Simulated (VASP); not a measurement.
A run of VASP 6.6.1 is set up as follows.

File POSCAR:

```
ZnO
1.0
    0.0000000000      2.1337703963      2.1337703963
    2.0590884324      0.0000000000      2.1337703963
    2.0590884324      2.1337703963      0.0000000000
Zn O
1 1
Direct
    0.0000000000      0.0000000000      0.0000000000
    0.5000000000      0.5000000000      0.5000000000
```

INCAR.step1

```
SYSTEM = ZnO
PREC     = Accurate       ! precision mode
ENCUT    = 1480           ! plane-wave cutoff, eV
ISMEAR   = 0              ! smearing method
SIGMA    = 0.01           ! smearing width, eV
LREAL    = .False.        ! projectors in reciprocal space
LASPH    = .True.         ! aspherical terms in the spheres
NELM     = 120            ! most SCF steps
NBANDS   = 16             ! bands
GGA      = PE             ! functional
ALGO     = Normal         ! electronic algorithm
EDIFF    = 1E-5           ! SCF threshold, eV
LWAVE    = .True.         ! write WAVECAR
LCHARG   = .False.        ! write CHGCAR
GGA_COMPAT= .False.
```

The input INCAR.step2:

```
SYSTEM = ZnO
PREC     = Accurate       ! precision mode
ENCUT    = 1480           ! plane-wave cutoff, eV
EDIFF    = 1E-6           ! SCF threshold, eV
ISMEAR   = 0              ! smearing method
SIGMA    = 0.01           ! smearing width, eV
LREAL    = .False.        ! projectors in reciprocal space
LASPH    = .True.         ! aspherical terms in the spheres
NELM     = 120            ! most SCF steps
ALGO     = Normal         ! electronic algorithm
ISIF     = 2              ! what is computed and relaxed
LWAVE    = .False.        ! write WAVECAR
LCHARG   = .True.         ! write CHGCAR
METAGGA  = R2SCAN         ! meta-GGA
LMIXTAU  = .True.       
LELF     = .True.         ! ELF
LVHAR    = .True.       
NBANDS   = 16             ! bands
ISTART   = 1            
GGA_COMPAT= .False.
```

File KPOINTS:

```
Automatic mesh
0
Gamma
  10 10 10
  0 0 0
```

Potentials or basis: VASP PAW PBE potentials, release 64 (Zn, O_h).

Command:

```bash
$ cat potpaw_PBE.64/Zn/POTCAR potpaw_PBE.64/O_h/POTCAR > POTCAR
$ cp INCAR.step1 INCAR
$ mpirun -np 1 vasp_std > vasp.out
$ cp INCAR.step2 INCAR
$ mpirun -np 1 vasp_std > vasp.out
```

Q: Predict the pressure.

A: 9.3 GPa.

Q: Predict the band gap on the k mesh.

A: 1.62 eV (least direct gap 3.27 eV).

Stress tensor (GPa, compression positive):
```
13.03  0.00  0.00
 0.00  7.47  0.00
 0.00  0.00  7.47
```

Caveat: the cell differs from its parent crystal (uniaxial x strain -3.5%); the stress differs along the axes, from 7 to 13 GPa; the structure was generated, so it needn't be the stable form of ZnO; the PAW data sets were made with another functional, which shifts forces and pressure a little. A k mesh can miss the band edges.

Time and hardware: the r2SCAN single point behind this (2 atoms in its input) took 12 min on one MPI rank of AMD EPYC 7R43 (Zen 3). The host was shared with other jobs, which can slow a run.
